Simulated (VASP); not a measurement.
# IrRu2 in VASP: further runs

IrRu2 is run at these levels: PBE; tasks: single point.

All numbers are computed with VASP 6.6.1; they aren't measurements. Logs are shortened: lines on timing, memory, paths and dates and some standing lists are left out, and cuts for length are marked.

## 1. The cell of the first run

Symmetry: P-3m1, No. 164, trigonal system. The conventional cell has a = 2.706 Å, b = 2.706 Å, c = 6.641 Å, α = 90.00°, β = 90.00°, γ = 120.00°. Ru (site symmetry 3m) has 9 Ru at 2.66 to 2.71 Å and 3 Ir at 2.74 Å within 3.5 Å. Ir (site symmetry -3m) has 6 Ir at 2.71 Å and 6 Ru at 2.74 Å within 3.6 Å.

The cell was generated, and may not be a known phase.

## 2. Single point, PBE

Contents of INCAR:

```
  ALGO = Fast
  EDIFF = 1E-6
  ENCUT = 520
  GGA = PE
  ISIF = 2
  ISMEAR = 0
  LASPH = True
  LCHARG = True
  LELF = True
  LREAL = False
  LVHAR = True
  LWAVE = False
  NBANDS = 26
  NELM = 80
  PREC = Accurate
  SIGMA = 0.1
```

Contents of KPOINTS:

```
k-points
0
Gamma
  18 18 8
```

Contents of POSCAR:

```
IrRu2
1.0
    2.7059512083      0.0000000000      0.0000000000
   -1.3529756042      2.3434224878      0.0000000000
    0.0000000000      0.0000000000      6.6414463703
Ru Ir
2 1
Direct
    0.6666666667      0.3333333333      0.6616955179
    0.3333333333      0.6666666667      0.3383044821
    0.0000000000      0.0000000000      0.0000000000
```

Potentials or basis: VASP PAW PBE potentials, release 64 (Ru_pv, Ir).

On the command line:

```bash
cat potpaw_PBE.64/Ru_pv/POTCAR potpaw_PBE.64/Ir/POTCAR > POTCAR
mpirun -np 1 vasp_std > vasp.out
```

OUTCAR:

```text
EDIFF = 1E-6
   ENCUT = 520
   GGA = PE
   ISIF = 2
   ISMEAR = 0
   LASPH = True
   LREAL = False
   NELM = 80
   PREC = Accurate

 ion  position               nearest neighbor table
   1  0.667  0.333  0.662-   2 2.66   2 2.66   2 2.66   3 2.74   3 2.74   3 2.74
   2  0.333  0.667  0.338-   1 2.66   1 2.66   1 2.66   3 2.74   3 2.74   3 2.74
   3  0.000  0.000  0.000-   1 2.74   2 2.74   1 2.74   2 2.74   1 2.74   2 2.74

  LATTYP: Found a hexagonal cell.
 ALAT       =     2.7059512083
 C/A-ratio  =     2.4543851160

  Lattice vectors:

 A1 = (   2.7059512083,   0.0000000000,   0.0000000000)
 A2 = (  -1.3529756042,   2.3434224878,   0.0000000000)
 A3 = (   0.0000000000,   0.0000000000,   6.6414463703)

Analysis of symmetry for initial positions (statically):
=====================================================================
 Subroutine PRICEL returns:
 Original cell was already a primitive cell.

 Routine SETGRP: Setting up the symmetry group for a
 hexagonal supercell.

 Subroutine GETGRP returns: Found 12 space group operations
 (whereof 12 operations were pure point group operations)
 out of a pool of 24 trial point group operations.

The static configuration has the point symmetry D_3d.

Analysis of symmetry for dynamics (positions and initial velocities):
=====================================================================
 Subroutine PRICEL returns:
 Original cell was already a primitive cell.

 Routine SETGRP: Setting up the symmetry group for a
 hexagonal supercell.

 Subroutine GETGRP returns: Found 12 space group operations
 (whereof 12 operations were pure point group operations)
 out of a pool of 24 trial point group operations.

The dynamic configuration has the point symmetry D_3d.

 Subroutine INISYM returns: Found 12 space group operations
 (whereof 12 operations are pure point group operations),
 and found     1 'primitive' translations

----------------------------------------------------------------------------------------

                                     Primitive cell

  volume of cell :      42.1147

  direct lattice vectors                    reciprocal lattice vectors
     2.705951208  0.000000000  0.000000000     0.369555813  0.213363148  0.000000000
    -1.352975604  2.343422488  0.000000000     0.000000000  0.426726297  0.000000000
     0.000000000  0.000000000  6.641446370     0.000000000  0.000000000  0.150569612

  length of vectors
     2.705951208  2.705951208  6.641446370     0.426726297  0.426726297  0.150569612

  position of ions in fractional coordinates (direct lattice)
     0.666666667  0.333333333  0.661695518
     0.333333333  0.666666667  0.338304482
     0.000000000  0.000000000  0.000000000

  ion indices of the primitive-cell ions
   primitive index   ion index
                 1           1
                 2           2
                 3           3

----------------------------------------------------------------------------------------

 KPOINTS: k-points

Automatic generation of k-mesh.
 Grid dimensions read from file:
 generate k-points for:   18   18    8

 Generating k-lattice:

  Cartesian coordinates                     Fractional coordinates (reciprocal lattice)
     0.020530879  0.011853508  0.000000000     0.055555556 -0.000000000  0.000000000
     0.000000000  0.023707016  0.000000000     0.000000000  0.055555556  0.000000000
     0.000000000  0.000000000  0.018821201     0.000000000  0.000000000  0.125000000

  Length of vectors
     0.023707016  0.023707016  0.018821201

  Shift w.r.t. Gamma in fractional coordinates (k-lattice)
     0.000000000  0.000000000  0.000000000

 Subroutine IBZKPT returns following result:
 ===========================================

 Found    266 irreducible k-points:

 Following reciprocal coordinates:
            Coordinates               Weight
  0.000000  0.000000  0.000000      1.000000
  0.055556  0.000000  0.000000      6.000000
  0.111111  0.000000  0.000000      6.000000
  0.166667  0.000000  0.000000      6.000000
  0.222222  0.000000  0.000000      6.000000
  0.277778  0.000000  0.000000      6.000000
[... 16 lines left out ...]
  0.333333  0.111111  0.000000     12.000000
  0.388889  0.111111  0.000000     12.000000
 [... further k-points ...]
   k-points           NKPTS =    266   k-points in BZ     NKDIM =    266   number of bands    NBANDS=     26
   number of dos      NEDOS =    301   number of ions     NIONS =      3
   total plane-waves  NPLWV =  20000
   dimension x,y,z NGX =    20 NGY =   20 NGZ =   50
   dimension x,y,z NGXF=    40 NGYF=   40 NGZF=  100
   ions per type =               2   1
   NGX,Y,Z   is equivalent  to a cutoff of  12.29, 12.29, 12.52 a.u.
   NGXF,Y,Z  is equivalent  to a cutoff of  24.57, 24.57, 25.03 a.u.
 SYSTEM =  unknown system
   PREC   = accura    normal or accurate (medium, high low for compatibility)
   ISTART =      0    job   : 0-new  1-cont  2-samecut
   ICHARG =      2    charge: 1-file 2-atom 10-const
   ISPIN  =      1    spin polarized calculation?
   LNONCOLLINEAR =      F non collinear calculations
   LSORBIT =      F    spin-orbit coupling
   LASPH  =      T    aspherical Exc in radial PAW
   ENCUT  =  520.0 eV  38.22 Ry    6.18 a.u.   5.03  5.03 12.35*2*pi/ulx,y,z
   NELM   =     80;   NELMIN=  2; NELMDL= -5     # of ELM steps
   EDIFF  = 0.1E-05   stopping-criterion for ELM
   LREAL  =      F    real-space projection
   EDIFFG = 0.1E-04   stopping-criterion for IOM
   NSW    =      0    number of steps for IOM
   IBRION =     -1    ionic relax: 0-MD 1-quasi-New 2-CG
   NFREE  =      0    steps in history (QN), initial steepest desc. (CG)
   ISIF   =      2    stress and relaxation
   ISYM   =      2    0-nonsym 1-usesym 2-fastsym
   POTIM  = 0.5000    time-step for ionic-motion
   TEBEG  =    0.0;   TEEND  =   0.0 temperature during run
   PSTRESS=    0.0 pullay stress
   NELECT =      37.0000    total number of electrons
   NUPDOWN=      -1.0000    fix difference up-down
   EMIN   =  10.00;   EMAX   =-10.00  energy-range for DOS
   EFERMI =   0.00;   METHOD = LEGACY
   ISMEAR =     0;   SIGMA  =   0.10  broadening in eV -4-tet -1-fermi 0-gaus
   EFERMI_NEDOS =   21; number of points for ismear=-14 and -15
   IALGO  =     68    algorithm
   IMIX   =      4    mixing-type and parameters
     AMIX     =   0.40;   BMIX     =  1.00
     AMIX_MAG =   1.60;   BMIX_MAG =  1.00
  volume/ion in A,a.u.               =      14.04        94.73
  Fermi-wavevector in a.u.,A,eV,Ry     =   1.567946  2.962988 33.449290  2.458453
  Thomas-Fermi vector in A             =   2.670050
   LORBIT       =      0    0 simple, 1 ext, 2 COOP (PROOUT), +10 PAW based schemes
   GGA     = PE    functional components
   LHFCALC =     F    Hartree Fock is set to
   AEXX    =    0.0000 exact exchange contribution
   IVDW    =     0    specifies the selected vdW correction
   LEPSILON=     F    determine dielectric tensor
   LRPA    =     F    only Hartree local field effects (RPA)
 non-spin polarized calculation
 RMM-DIIS sequential band-by-band and
 Gauss-broadening in eV      SIGMA  =   0.10
  energy-cutoff  :      520.00
  volume of cell :       42.11
 maximum number of plane-waves:      1154
   NGX =  9   NGY =  9   NGZ = 25

 number of electron      37.0000004 magnetization

 Free energy of the ion-electron system (eV)
  ---------------------------------------------------
  ext. energy  EPLUGINS =         0.00000000
  ---------------------------------------------------
  free energy    TOTEN  =       -27.26399745 eV

  energy without entropy =      -27.24835878  energy(sigma->0) =      -27.25617812

 E-fermi :  11.5771     XC(G=0): -13.9546

 val. band max:       11.5768732525   @ k =  -0.0556   0.3333   0.2500
 cond. band min:      11.5814254962   @ k =   0.1667   0.1667   0.5000
 fundamental gap:      0.0045522437
 Fermi energy:        11.5770773637

 k-point     1 :       0.0000    0.0000    0.0000
  band No.  band energies     occupation
      1     -31.7517      2.00000
      2     -31.1854      2.00000
      3     -31.0601      2.00000
      4     -31.0601      2.00000
      5     -30.9773      2.00000
      6     -30.9773      2.00000
[... 18 lines left out ...]
     25      23.5593      0.00000
     26      24.3212      0.00000

 k-point     2 :       0.0556    0.0000    0.0000
  band No.  band energies     occupation
      1     -31.7458      2.00000
      2     -31.1936      2.00000
      3     -31.0753      2.00000
      4     -31.0666      2.00000
      5     -30.9995      2.00000
      6     -30.9816      2.00000
[... 18 lines left out ...]
     25      23.6215      0.00000
     26      24.3907      0.00000

 k-point     3 :       0.1111    0.0000    0.0000
  band No.  band energies     occupation
      1     -31.7287      2.00000
      2     -31.2278      2.00000
      3     -31.1089      2.00000
      4     -31.0850      2.00000
      5     -31.0617      2.00000
      6     -30.9940      2.00000
[... 18 lines left out ...]
     25      23.8105      0.00000
     26      24.5374      0.00000

 k-point     4 :       0.1667    0.0000    0.0000
  band No.  band energies     occupation
      1     -31.7037      2.00000
      2     -31.3050      2.00000
      3     -31.1600      2.00000
      4     -31.1298      2.00000
      5     -31.1127      2.00000
      6     -31.0133      2.00000
[... 18 lines left out ...]
     25      23.9980      0.00000
     26      24.7322      0.00000

 k-point     5 :       0.2222    0.0000    0.0000
  band No.  band energies     occupation
      1     -31.6772      2.00000
      2     -31.4153      2.00000
      3     -31.2639      2.00000
      4     -31.1492      2.00000
      5     -31.1461      2.00000
      6     -31.0373      2.00000
[... 18 lines left out ...]
     25      24.1573      0.00000
     26      24.8676      0.00000

 k-point     6 :       0.2778    0.0000    0.0000
  band No.  band energies     occupation
      1     -31.6638      2.00000
      2     -31.5363      2.00000
      3     -31.3573      2.00000
      4     -31.1810      2.00000
      5     -31.1653      2.00000
      6     -31.0631      2.00000
[... 427 lines left out ...]
 k-point    21 :       0.2222    0.1111    0.0000
  band No.  band energies     occupation
      1     -31.6593      2.00000
      2     -31.5392      2.00000
      3     -31.3866      2.00000
      4     -31.2022      2.00000
      5     -31.1658      2.00000
      6     -31.1004      2.00000
[... 18 lines left out ...]
     25      23.8172      0.00000
     26      24.8855      0.00000

 k-point    22 :       0.2778    0.1111    0.0000
  band No.  band energies     occupation
      1     -31.6860      2.00000
      2     -31.6337      2.00000
      3     -31.4169      2.00000
      4     -31.2490      2.00000
      5     -31.1829      2.00000
      6     -31.1278      2.00000
[... 18 lines left out ...]
     25      22.2083      0.00000
     26      24.5913      0.00000

 k-point    23 :       0.3333    0.1111    0.0000
  band No.  band energies     occupation
      1     -31.7452      2.00000
      2     -31.6989      2.00000
      3     -31.4085      2.00000
      4     -31.2898      2.00000
      5     -31.1987      2.00000
      6     -31.1511      2.00000
[... 18 lines left out ...]
     25      20.5159      0.00000
     26      23.5915      0.00000

 k-point    24 :       0.3889    0.1111    0.0000
  band No.  band energies     occupation
      1     -31.7953      2.00000
      2     -31.7387      2.00000
      3     -31.3858      2.00000
      4     -31.3219      2.00000
      5     -31.2094      2.00000
      6     -31.1684      2.00000
[... 18 lines left out ...]
     25      19.6830      0.00000
     26      22.3611      0.00000

 [... further k-points ...]

------------------------ aborting loop because EDIFF is reached ----------------------------------------

  FORCE on cell =-STRESS in cart. coord.  units (eV):
  Direction    XX          YY          ZZ          XY          YZ          ZX
  --------------------------------------------------------------------------------------
  -------------------------------------------------------------------------------------
  Total        0.0236004      0.0236004      0.0168641     -0.0000000     -0.0000000     -0.0000000
  in kB        0.8978345      0.8978345      0.6415657     -0.0000000     -0.0000000     -0.0000000
  external PRESSURE =       0.8124116 kB  Pullay stress =       0.0000000 kB

 VOLUME and BASIS-vectors are now :
 -----------------------------------------------------------------------------
  energy-cutoff  :      520.00
  volume of cell :       42.11
      direct lattice vectors                 reciprocal lattice vectors
     2.705951208  0.000000000  0.000000000     0.369555813  0.213363148  0.000000000
    -1.352975604  2.343422488  0.000000000     0.000000000  0.426726297  0.000000000
     0.000000000  0.000000000  6.641446370     0.000000000  0.000000000  0.150569612

 POSITION                                       TOTAL-FORCE (eV/Angst)
 -----------------------------------------------------------------------------------
      1.35298      0.78114      4.39462        -0.000000      0.000000     -0.023545
     -0.00000      1.56228      2.24683         0.000000     -0.000000      0.023545
      0.00000      0.00000      0.00000        -0.000000      0.000000      0.000000
 -----------------------------------------------------------------------------------
    total drift:                                0.000000     -0.000000     -0.000000

  FREE ENERGIE OF THE ION-ELECTRON SYSTEM (eV)
  ---------------------------------------------------
  free  energy   TOTEN  =       -27.2639974519 eV

  energy  without entropy=      -27.2483587831  energy(sigma->0) =      -27.25617812
```

Wall time 4.7 min (1 thread of Intel Xeon 8259CL, shared host); peak memory 0.37 GiB.

What came out:

| Quantity | Value |
| --- | --- |
| Free energy | -27.2640 eV |
| Pressure | 0.1 GPa |
| Largest force | 0.024 eV/Å |
| Band gap on the k mesh | zero (an odd number of electrons rules out a gap without spin polarisation) |

Forces on the atoms (eV/Å):
```
Ru   0.000  0.000 -0.024
Ru   0.000  0.000  0.024
Ir   0.000  0.000  0.000
```

Levels at points of the mesh, in eV from the Fermi level:
```tsv
k point	band 14	band 15	band 16	band 17	band 18	band 19	band 20	band 21	band 22	band 23
(0.00, 0.00, 0.00)	-2.64	-2.45	-2.45	-2.27	-1.92	-0.44	-0.44	0.23	0.23	0.67
(0.50, 0.00, 0.00)	-2.29	-2.11	-2.00	1.32	1.49	1.59	1.96	1.98	2.83	3.99
(0.00, 0.00, 0.50)	-2.55	-2.55	-2.28	-2.28	-0.77	-0.77	-0.40	-0.40	0.48	1.46
(0.50, 0.00, 0.50)	-1.29	-1.17	-0.21	0.30	0.44	1.36	1.43	1.64	1.79	4.59
```

Caveat: spin-orbit coupling is left out, which moves the levels of the heavy elements.

## 3. Single point, PBE

Contents of INCAR:

```
SYSTEM = IrRu2
PREC = Accurate
ENCUT = 520
EDIFF = 1E-7
ISMEAR = 0
SIGMA = 0.2
LREAL = .FALSE.
LASPH = .TRUE.
NELM = 80
ALGO = Fast
ISIF = 2
LWAVE = .FALSE.
LCHARG = .FALSE.
GGA = PE
NBANDS = 46
```

Contents of KPOINTS:

```
regular mesh
0
G
  12 12 2
  0 0 0
```

Contents of POSCAR:

```
IrRu2
1.0
    2.7080109658      0.0000152297      0.0000020629
   -1.3539916088      2.3453316246     -0.0000194460
   -0.0000831869     -0.0002579207     13.2752466445
Ru Ir
4 2
Direct
    0.6666514652      0.3333230938      0.3308762281
    0.6666496152      0.3333499347      0.8308819885
    0.3333530052      0.6666330317      0.1691158500
    0.3334102053      0.6667200126      0.6691242818
    1.0000252636      0.0000990265      0.0000048291
   -0.0000895545     -0.0001250993      0.4999968224
```

Potentials or basis: VASP PAW PBE potentials, release 64 (Ru_pv, Ir).

On the command line:

```bash
cat potpaw_PBE.64/Ru_pv/POTCAR potpaw_PBE.64/Ir/POTCAR > POTCAR
mpirun -np 1 vasp_std > vasp.out
```

It took 15 min on 1 thread of Intel Xeon 8259CL, shared host; peak memory 0.53 GiB.

Results (log left out):

- Free energy: -54.5559 eV
- Pressure: 0.0 GPa
- Largest force: 0.020 eV/Å
- Band gap on the k mesh: zero (bands 37 and 38 overlap by 2.74 eV)

Forces in eV/Å, atoms in the order of the input:
```
Ru   0.000  0.000 -0.019
Ru   0.000  0.000 -0.020
Ru  -0.001  0.001  0.020
Ru  -0.001 -0.001  0.019
Ir   0.000 -0.001 -0.001
Ir   0.000  0.001  0.000
```

Stress tensor (GPa, compression positive):
```
-0.02  0.00  0.00
 0.00 -0.05  0.00
 0.00  0.00  0.12
```

Levels at points of the mesh, in eV from the Fermi level:
```
           k point  band 32  band 33  band 34  band 35  band 36  band 37  band 38  band 39  band 40  band 41
(0.00, 0.00, 0.00)    -2.30    -2.30    -2.27    -1.93    -0.78    -0.78    -0.46    -0.46    -0.43    -0.43
(0.50, 0.00, 0.00)    -0.22     0.28     0.41     1.30     1.34     1.42     1.46     1.56     1.61     1.76
(0.00, 0.50, 0.00)    -0.22     0.28     0.41     1.30     1.34     1.42     1.46     1.56     1.61     1.76
(0.50, 0.50, 0.00)    -0.22     0.28     0.41     1.30     1.34     1.42     1.46     1.56     1.61     1.76
(0.00, 0.00, 0.50)    -2.36    -2.36    -2.36    -0.59    -0.59    -0.59    -0.59    -0.46    -0.46    -0.25
(0.50, 0.00, 0.50)    -0.84     0.54     0.54     1.05     1.06     1.36     1.36     1.58     1.58     1.83
(0.00, 0.50, 0.50)    -0.84     0.54     0.54     1.06     1.06     1.36     1.36     1.58     1.58     1.83
(0.50, 0.50, 0.50)    -0.84     0.54     0.54     1.05     1.05     1.36     1.36     1.58     1.58     1.83
```

Caveat: spin-orbit coupling is left out, which moves the levels of the heavy elements.
